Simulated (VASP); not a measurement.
**TiHg: single point with LDA**

TiHg:

```
Ti Hg
1.0
     2.96833    0.00000    0.00000
     0.00000    2.96833    0.00000
     0.00000    0.00000    3.98639
Ti Hg
1 1
Cartesian
  1.4842 1.4842 1.9932
  0.0000 0.0000 0.0000
```

```yaml
Program: VASP 6.6.1
Task: single point
Functional: LDA
Potentials_or_basis: VASP PAW LDA potentials, release 64 (Ti_sv, Hg)
Cutoff: 520 eV
k_mesh: 14 × 14 × 10
Occupations: fermi-dirac, width 0.08 eV
Spin: no spin polarisation
```

| Quantity | Value |
| --- | --- |
| Pressure | -0.9 GPa |
| Band gap on the k mesh | zero (bands 12 and 13 overlap by 1.19 eV) |

Stress tensor (GPa, compression positive):
```
-1.26  0.00  0.00
 0.00 -1.26  0.00
 0.00  0.00 -0.30
```

Levels at points of the mesh, in eV from the Fermi level:
```tsv
k point	band 9	band 10	band 11	band 12	band 13	band 14	band 15	band 16
(0.00, 0.00, 0.00)	-7.13	-6.60	-0.49	-0.29	1.30	2.05	2.05	2.58
(0.50, 0.00, 0.00)	-6.92	-3.91	-3.46	-1.14	-0.48	1.17	1.82	3.77
(0.50, 0.50, 0.00)	-5.83	-2.15	0.29	0.29	1.28	1.28	1.47	3.36
(0.00, 0.00, 0.50)	-6.58	-6.53	-4.76	-0.79	0.75	1.24	1.24	2.50
(0.50, 0.00, 0.50)	-6.99	-3.64	-1.80	-0.74	-0.26	1.69	2.06	2.07
(0.50, 0.50, 0.50)	-5.82	-2.21	-1.82	-1.82	1.44	1.67	3.37	5.98
```

It took 46 s on 1 thread of Intel(R) Xeon(R) Platinum 8488C (Sapphire Rapids) (shared host), peak memory 0.25 GiB.

Caveat: spin-orbit coupling is left out, which moves the levels of the heavy elements.
